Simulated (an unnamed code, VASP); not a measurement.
# One calculation of Te, two programs

File INCAR:

```
ALGO = Normal
EDIFF = 1E-6
EDIFFG = -0.04
ENCUT = 600
GGA = PE
IBRION = 2
ISIF = 3
ISMEAR = 0
LASPH = True
LCHARG = False
LREAL = False
LWAVE = False
NELM = 100
NSW = 90
PREC = Accurate
SIGMA = 0.1
```

KPOINTS

```
k-points
0
Gamma
  6 6 6
```

The input POSCAR:

```
Te
1.0
   -4.0242342700      4.0242342700      1.4517178700
    4.0242342700     -4.0242342700      1.4517178700
    4.0242342700      4.0242342700     -1.4517178700
Te
4
Direct
    0.3750000000      0.6250000000      0.7500000000
    0.8750000000      0.6250000000      0.2500000000
    0.3750000000      0.1250000000      0.7500000000
    0.3750000000      0.6250000000      0.2500000000
```

Input for the unnamed code:

```yaml
crystal:
  lattice:
    - [-4.02423427, 4.02423427, 1.45171787]
    - [4.02423427, -4.02423427, 1.45171787]
    - [4.02423427, 4.02423427, -1.45171787]
  atoms:
    - { symbol: Te, position: [0.375, 0.625, 0.75] }
    - { symbol: Te, position: [0.875, 0.625, 0.25] }
    - { symbol: Te, position: [0.375, 0.125, 0.75] }
    - { symbol: Te, position: [0.375, 0.625, 0.25] }
basis:
  ecutwfc: 420
kpoints:
  mp_grid: { grid: [6, 6, 6] }
hamiltonian:
  xc: pbe
scf:
  occupations: { method: gaussian, width: 0.1 }
  lower_state_search: "off"
output:
  forces: true
  stress: true
  eigenvalues: true
relax:
  adjacent_minimum: "off"
  f_tol: 0.04
  max_steps: 70
  cell: { stress_tol: 0.4 }
```

Alike in both runs: task relaxation of cell and atoms; functional PBE; k mesh 6 × 6 × 6; occupations gaussian, width 0.1 eV; no spin polarisation.

|  | VASP | unnamed code |
| --- | --- | --- |
| version | VASP 6.6.1 | unnamed code |
| potentials or method | VASP PAW PBE potentials, release 64 (Te), cutoff 600 eV | scalar-relativistic, plane waves, PAW |
| valence electrons in the cell | 24 | 64 |

|  | VASP | unnamed code | unnamed code less VASP |
| --- | --- | --- | --- |
| gap on the k mesh at the Fermi level, each at its own relaxed structure (eV) | none | none | - |
| relaxed volume (Å³/atom) | 30.84 | 30.81 | -0.026 |
| relaxed cell length with the largest relative difference (Å) | 6.355 | 6.360 | +0.0049 |

A gap of «none» marks a metal or a gap that the smearing closes. VASP's potentials hold 24 valence electrons a cell and the unnamed code's 64, so a difference there can come from the potentials and not from the codes.

The k mesh is coarse, so the values compare programs but aren't converged. Neither program's run includes spin-orbit coupling. Noted on VASP's run: the volume moved by over 15 %; too few bands were computed for a metal, which touches its energy and stress.

Time and hardware:

- unnamed code: 39 s of wall time on 1 thread of an Arm Neoverse V1, started by `dft run input.yaml --threads 1 --pin off --max-ram 2560MiB --backend cpu --events-out ev --progress --plain --runs-dir out`.

Each time is that of a single run on a shared host, so it is rough. The unnamed code's time covers its whole relaxation, of 6 steps. The unnamed code was a development build. These times show the scale of the cost.
